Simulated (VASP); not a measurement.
# TaN (Pmmn) in VASP: relaxation of cell and atoms with PBE

Aim: the relaxation of cell and atoms of TaN with PBE.

All numbers are computed with VASP 6.6.1; they aren't measurements. Logs are shortened: lines on timing, memory, paths and dates and some standing lists are left out, and cuts for length are marked.

## 1. The cell of the first run

It takes space group Pmmn (No. 59, orthorhombic). Conventional cell: a = 3.057 Å, b = 4.304 Å, c = 3.289 Å, α = 90.00°, β = 90.00°, γ = 90.00°. Within 3.1 Å of Ta (site symmetry mm2) lie 6 N at 2.18 to 2.26 Å and 6 Ta at 2.94 to 3.06 Å. N (site symmetry mm2) has 6 Ta at 2.18 to 2.26 Å and 6 N at 2.96 to 3.06 Å within 3.1 Å.

The cell was generated, and may not be a known phase.

## 2. Relaxation of cell and atoms, PBE

The input, INCAR:

```
ALGO = Normal
EDIFF = 1E-7
EDIFFG = -0.01
ENCUT = 600
GGA = PE
IBRION = 2
ISIF = 3
ISMEAR = 0
LASPH = T
LCHARG = F
LREAL = F
LWAVE = F
NELM = 100
NSW = 100
PREC = Accurate
SIGMA = 0.1
```

The input, KPOINTS:

```
k-points
0
Gamma
  16 12 14
```

The input, POSCAR:

```
TaN
1.0
    3.0570429038      0.0000000000      0.0000000000
    0.0000000000      4.3042768714      0.0000000000
    0.0000000000      0.0000000000      3.2892078218
Ta N
2 2
Direct
    0.5000000000      0.5000000000      0.6974532215
    0.0000000000      0.0000000000      0.3025467785
    0.0000000000      0.5000000000      0.2035173163
    0.5000000000      0.0000000000      0.7964826837
```

Potentials or basis: VASP PAW PBE potentials, release 64 (Ta_pv, N).

Launch:

```sh
cat potpaw_PBE.64/Ta_pv/POTCAR potpaw_PBE.64/N/POTCAR > POTCAR
mpirun -np 1 vasp_std > vasp.out
```

OUTCAR:

```text
EDIFF = 1E-7
   EDIFFG = -0.01
   ENCUT = 600
   GGA = PE
   IBRION = 2
   ISIF = 3
   ISMEAR = 0
   LASPH = T
   LREAL = F
   NELM = 100
   NSW = 100
   PREC = Accurate

 ion  position               nearest neighbor table
   1  0.500  0.500  0.697-   4 2.18   4 2.18   3 2.23   3 2.23   3 2.26   3 2.26   2 2.94   2 2.94
                             2 2.94   2 2.94   2 3.31   2 3.31   2 3.31   2 3.31
   2  0.000  0.000  0.303-   3 2.18   3 2.18   4 2.23   4 2.23   4 2.26   4 2.26   1 2.94   1 2.94
                             1 2.94   1 2.94   1 3.31   1 3.31   1 3.31   1 3.31
   3  0.000  0.500  0.204-   2 2.18   2 2.18   1 2.23   1 2.23   1 2.26   1 2.26
   4  0.500  0.000  0.796-   1 2.18   1 2.18   2 2.23   2 2.23   2 2.26   2 2.26

  LATTYP: Found a simple orthorhombic cell.
 ALAT       =     3.0570429038
 B/A-ratio  =     1.0759442786
 C/A-ratio  =     1.4079870669

  Lattice vectors:

 A1 = (  -3.0570429038,   0.0000000000,   0.0000000000)
 A2 = (   0.0000000000,   0.0000000000,   3.2892078218)
 A3 = (   0.0000000000,   4.3042768714,   0.0000000000)

Analysis of symmetry for initial positions (statically):
=====================================================================
 Subroutine PRICEL returns:
 Original cell was already a primitive cell.

 Routine SETGRP: Setting up the symmetry group for a
 simple orthorhombic supercell.

 Subroutine GETGRP returns: Found  8 space group operations
 (whereof  4 operations were pure point group operations)
 out of a pool of  8 trial point group operations.

The static configuration has the point symmetry C_2v.
 The point group associated with its full space group is D_2h.

Analysis of symmetry for dynamics (positions and initial velocities):
=====================================================================
 Subroutine PRICEL returns:
 Original cell was already a primitive cell.

 Routine SETGRP: Setting up the symmetry group for a
 simple orthorhombic supercell.

 Subroutine GETGRP returns: Found  8 space group operations
 (whereof  4 operations were pure point group operations)
 out of a pool of  8 trial point group operations.

The dynamic configuration has the point symmetry C_2v.
 The point group associated with its full space group is D_2h.

 Subroutine INISYM returns: Found  8 space group operations
 (whereof  4 operations are pure point group operations),
 and found     1 'primitive' translations

----------------------------------------------------------------------------------------

                                     Primitive cell

  volume of cell :      43.2806

  direct lattice vectors                    reciprocal lattice vectors
     3.057042904  0.000000000  0.000000000     0.327113499  0.000000000  0.000000000
     0.000000000  4.304276871  0.000000000     0.000000000  0.232327062  0.000000000
     0.000000000  0.000000000  3.289207822     0.000000000  0.000000000  0.304024572

  length of vectors
     3.057042904  4.304276871  3.289207822     0.327113499  0.232327062  0.304024572

  position of ions in fractional coordinates (direct lattice)
     0.500000000  0.500000000  0.697453221
     0.000000000  0.000000000  0.302546779
     0.000000000  0.500000000  0.203517316
     0.500000000  0.000000000  0.796482684

  ion indices of the primitive-cell ions
   primitive index   ion index
                 1           1
                 2           2
                 3           3
                 4           4

----------------------------------------------------------------------------------------

 KPOINTS: k-points

Automatic generation of k-mesh.
 Grid dimensions read from file:
 generate k-points for:   16   12   14

 Generating k-lattice:

  Cartesian coordinates                     Fractional coordinates (reciprocal lattice)
     0.020444594  0.000000000  0.000000000     0.062500000  0.000000000  0.000000000
     0.000000000  0.019360589  0.000000000     0.000000000  0.083333333  0.000000000
     0.000000000  0.000000000  0.021716041     0.000000000  0.000000000  0.071428571

  Length of vectors
     0.020444594  0.019360589  0.021716041

  Shift w.r.t. Gamma in fractional coordinates (k-lattice)
     0.000000000  0.000000000  0.000000000

 Subroutine IBZKPT returns following result:
 ===========================================

 Found    504 irreducible k-points:

 Following reciprocal coordinates:
            Coordinates               Weight
  0.000000  0.000000  0.000000      1.000000
  0.062500  0.000000  0.000000      2.000000
  0.125000  0.000000  0.000000      2.000000
  0.187500  0.000000  0.000000      2.000000
  0.250000  0.000000  0.000000      2.000000
  0.312500  0.000000  0.000000      2.000000
[... 16 lines left out ...]
  0.250000  0.166667  0.000000      4.000000
  0.312500  0.166667  0.000000      4.000000
 [... further k-points ...]
   k-points           NKPTS =    504   k-points in BZ     NKDIM =    504   number of bands    NBANDS=     20
   number of dos      NEDOS =    301   number of ions     NIONS =      4
   total plane-waves  NPLWV =  24192
   dimension x,y,z NGX =    24 NGY =   36 NGZ =   28
   dimension x,y,z NGXF=    48 NGYF=   72 NGZF=   56
   ions per type =               2   2
   NGX,Y,Z   is equivalent  to a cutoff of  13.05, 13.90, 14.15 a.u.
   NGXF,Y,Z  is equivalent  to a cutoff of  26.10, 27.81, 28.30 a.u.
 SYSTEM =  unknown system
   PREC   = accura    normal or accurate (medium, high low for compatibility)
   ISTART =      0    job   : 0-new  1-cont  2-samecut
   ICHARG =      2    charge: 1-file 2-atom 10-const
   ISPIN  =      1    spin polarized calculation?
   LNONCOLLINEAR =      F non collinear calculations
   LSORBIT =      F    spin-orbit coupling
   LASPH  =      T    aspherical Exc in radial PAW
   ENCUT  =  600.0 eV  44.10 Ry    6.64 a.u.   6.11  8.60  6.57*2*pi/ulx,y,z
   NELM   =    100;   NELMIN=  2; NELMDL= -5     # of ELM steps
   EDIFF  = 0.1E-06   stopping-criterion for ELM
   LREAL  =      F    real-space projection
   EDIFFG = -.1E-01   stopping-criterion for IOM
   NSW    =    100    number of steps for IOM
   IBRION =      2    ionic relax: 0-MD 1-quasi-New 2-CG
   NFREE  =      1    steps in history (QN), initial steepest desc. (CG)
   ISIF   =      3    stress and relaxation
   ISYM   =      2    0-nonsym 1-usesym 2-fastsym
   POTIM  = 0.5000    time-step for ionic-motion
   TEBEG  =    0.0;   TEEND  =   0.0 temperature during run
   PSTRESS=    0.0 pullay stress
   NELECT =      32.0000    total number of electrons
   NUPDOWN=      -1.0000    fix difference up-down
   EMIN   =  10.00;   EMAX   =-10.00  energy-range for DOS
   EFERMI =   0.00;   METHOD = LEGACY
   ISMEAR =     0;   SIGMA  =   0.10  broadening in eV -4-tet -1-fermi 0-gaus
   EFERMI_NEDOS =   21; number of points for ismear=-14 and -15
   IALGO  =     38    algorithm
   IMIX   =      4    mixing-type and parameters
     AMIX     =   0.40;   BMIX     =  1.00
     AMIX_MAG =   1.60;   BMIX_MAG =  1.00
  volume/ion in A,a.u.               =      10.82        73.02
  Fermi-wavevector in a.u.,A,eV,Ry     =   1.480337  2.797431 29.815758  2.191396
  Thomas-Fermi vector in A             =   2.594383
   LORBIT       =      0    0 simple, 1 ext, 2 COOP (PROOUT), +10 PAW based schemes
   GGA     = PE    functional components
   LHFCALC =     F    Hartree Fock is set to
   AEXX    =    0.0000 exact exchange contribution
   IVDW    =     0    specifies the selected vdW correction
   LEPSILON=     F    determine dielectric tensor
   LRPA    =     F    only Hartree local field effects (RPA)
 conjugate gradient relaxation of ions
 non-spin polarized calculation
 Gauss-broadening in eV      SIGMA  =   0.10
  energy-cutoff  :      600.00
  volume of cell :       43.28
 maximum number of plane-waves:      1464
   NGX = 13   NGY = 17   NGZ = 13

--------------------------------------- Ionic step        1  -------------------------------------------

 number of electron      32.0000001 magnetization

 Free energy of the ion-electron system (eV)
  ---------------------------------------------------
  ext. energy  EPLUGINS =         0.00000000
  ---------------------------------------------------
  free energy    TOTEN  =       -43.74911326 eV

  energy without entropy =      -43.74051857  energy(sigma->0) =      -43.74481591

------------------------ aborting loop because EDIFF is reached ----------------------------------------

  FORCE on cell =-STRESS in cart. coord.  units (eV):
  Direction    XX          YY          ZZ          XY          YZ          ZX
  --------------------------------------------------------------------------------------
  -------------------------------------------------------------------------------------
  Total       -0.1664901      1.6593053     -1.0595158      0.0000000      0.0000000      0.0000000
  in kB       -6.1631951     61.4248106    -39.2215680      0.0000000      0.0000000      0.0000000
  external PRESSURE =       5.3466825 kB  Pullay stress =       0.0000000 kB
[... 95 lines left out ...]
  FREE ENERGIE OF THE ION-ELECTRON SYSTEM (eV)
  ---------------------------------------------------
  free  energy   TOTEN  =       -43.7627086050 eV

  energy  without entropy=      -43.7543283084  energy(sigma->0) =      -43.75851846

[... ionic steps 4 to 8 ...]

--------------------------------------- Ionic step        9  -------------------------------------------

 number of electron      32.0000002 magnetization

------------------------ aborting loop because EDIFF is reached ----------------------------------------
[... 71 lines left out ...]
--------------------------------------- Ionic step       11  -------------------------------------------

 number of electron      32.0000002 magnetization

 Free energy of the ion-electron system (eV)
  ---------------------------------------------------
  ext. energy  EPLUGINS =         0.00000000
  ---------------------------------------------------
  free energy    TOTEN  =       -43.76944505 eV

  energy without entropy =      -43.76233757  energy(sigma->0) =      -43.76589131

 E-fermi :   8.9470     XC(G=0): -13.3411

 val. band max:        8.9413073298   @ k =   0.2500   0.1667   0.2143
 cond. band min:       8.9530624566   @ k =   0.3125   0.0833   0.1429
 fundamental gap:      0.0117551268
 Fermi energy:         8.9470090539

 k-point     1 :       0.0000    0.0000    0.0000
  band No.  band energies     occupation
      1     -27.1243      2.00000
      2     -26.8032      2.00000
      3     -26.7217      2.00000
      4     -26.5505      2.00000
      5     -26.4109      2.00000
      6     -26.3338      2.00000
[... 541 lines left out ...]
     19      11.7127      0.00000
     20      11.9264      0.00000

 [... further k-points ...]

------------------------ aborting loop because EDIFF is reached ----------------------------------------

  FORCE on cell =-STRESS in cart. coord.  units (eV):
  Direction    XX          YY          ZZ          XY          YZ          ZX
  --------------------------------------------------------------------------------------
  -------------------------------------------------------------------------------------
  Total       -0.0086252     -0.0018805     -0.0138957      0.0000000      0.0000000      0.0000000
  in kB       -0.3195568     -0.0696725     -0.5148258      0.0000000      0.0000000      0.0000000
  external PRESSURE =      -0.3013517 kB  Pullay stress =       0.0000000 kB
[... 19 lines left out ...]
  FREE ENERGIE OF THE ION-ELECTRON SYSTEM (eV)
  ---------------------------------------------------
  free  energy   TOTEN  =       -43.7694450468 eV

  energy  without entropy=      -43.7623375706  energy(sigma->0) =      -43.76589131

 reached required accuracy - stopping structural energy minimisation
```

Wall time 15 min (1 thread of Intel Xeon 6975P-C (Granite Rapids), shared host); peak memory 0.58 GiB.

Results:

| Property | Result |
| --- | --- |
| Free energy | -43.7694 eV |
| Relaxed volume | 10.81 Å³/atom |
| Relaxed cell | a = 3.082 Å, b = 4.348 Å, c = 3.227 Å, α = 90.00°, β = 90.00°, γ = 90.00° |
| Space group after relaxing (to 0.1 Å) | Pmmn (No. 59) |
| Energy gained by relaxing | 5.1 meV/atom |
| Ionic steps | 11 |
| Pressure after relaxing | 0.0 GPa |
| Largest force after relaxing | 0.004 eV/Å |
| Band gap on the k mesh | zero (bands 16 and 17 overlap by 3.16 eV) |

Forces on the atoms (eV/Å):
```
Ta   0.000  0.000  0.003
Ta   0.000  0.000 -0.003
N    0.000  0.000  0.004
N    0.000  0.000 -0.004
```

The path:
| step | energy change (eV) | largest force (eV/Å) | pressure (GPa) | volume (Å³) |
| --- | --- | --- | --- | --- |
| 1 | 0.0000 | 0.1155 | 0.53 | 43.28 |
| 2 | -0.0067 | 0.1272 | -1.91 | 43.50 |
| 3 | -0.0136 | 0.0743 | -1.04 | 43.41 |
| 4 | -0.0183 | 0.0258 | 1.46 | 43.05 |
| 5 | -0.0183 | 0.0294 | 1.25 | 43.08 |
| 6 | -0.0193 | 0.0631 | -0.84 | 43.34 |
| 7 | -0.0202 | 0.0339 | -0.01 | 43.24 |
| 8 | -0.0203 | 0.0110 | 0.06 | 43.23 |
| 9 | -0.0203 | 0.0079 | 0.07 | 43.23 |
| 10 | -0.0203 | 0.0068 | -0.11 | 43.26 |
| 11 | -0.0203 | 0.0043 | -0.03 | 43.24 |

Final structure:
```
Ta N
1.0
     3.08172    0.00000    0.00000
     0.00000    4.34837    0.00000
     0.00000    0.00000    3.22710
Ta N
2 2
Direct
  0.50000 0.50000 0.69813
  0.00000 0.00000 0.30187
  0.00000 0.50000 0.20132
  0.50000 0.00000 0.79868
```

Caveat: spin-orbit coupling is left out, which moves the levels of the heavy elements.
